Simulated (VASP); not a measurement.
Wanted: the native input for a VASP 6.6.1 run.

| Quantity | Value |
| --- | --- |
| Task | single point |
| Functional | PBE |
| Potentials or basis | VASP PAW PBE potentials, release 64 (Al, H) |
| Cutoff | 520 eV |
| k mesh | 9 × 3 × 1 |
| Occupations | gaussian, width 0.1 eV |
| Spin | no spin polarisation |
| Dipole correction | yes |
| Further INCAR settings | ALGO = Normal; EDIFF = 1e-06; NBANDS = 25 |

The structure of Al9H lies in POSCAR:

```
Al9H
1.0
    2.8543223330      0.0000000000      0.0000000000
   -1.4271611665      9.7033329366      0.0000000000
    0.0000000000      0.0000000000     21.7902708969
Al H
9 1
Direct
    0.5324485604      0.0648971207      0.1835681630
    0.6709687938      0.3419375876      0.2292758741
    0.2986728405      0.5973456810      0.2384174163
    0.9263768872      0.8527537744      0.2475589585
    0.0639738222      0.1277383808      0.2937147080
    0.1995905480      0.4042696935      0.3452583266
    0.8288544886      0.6597110299      0.3524478004
    0.4526361687      0.9111292155      0.3607640453
    0.5925232094      0.1814597089      0.4034034702
    1.2175232094      0.8064597089      0.4983999946
```

These files were run (other wordings do the same):

INCAR

```
SYSTEM = Al9H
PREC = Accurate ; ENCUT = 520
EDIFF = 1E-6 ; ISMEAR = 0
SIGMA = 0.1 ; LREAL = .FALSE.
LASPH = .TRUE. ; NELM = 100
ALGO = Normal ; ISIF = 2
LWAVE = .FALSE. ; LCHARG = .FALSE.
LDIPOL = .TRUE. ; IDIPOL = 3
DIPOL = 0.5 0.5 0.315 ; GGA = PE
NBANDS = 25
```

KPOINTS

```
Automatic mesh
0
G
  9 3 1
  0 0 0
```

Potentials or basis: VASP PAW PBE potentials, release 64 (Al, H).

Command:

```console
$ cat potpaw_PBE.64/Al/POTCAR potpaw_PBE.64/H/POTCAR > POTCAR
$ mpirun -np 1 vasp_std > vasp.out
```

Results of the run:

- Largest force: 0.497 eV/Å
- Band gap on the k mesh: zero (bands 14 and 15 overlap by 0.91 eV)

Run time: 3.8 min on 1 thread of AMD EPYC 9R45 (Zen 5), on a shared host, peak memory 0.69 GiB.
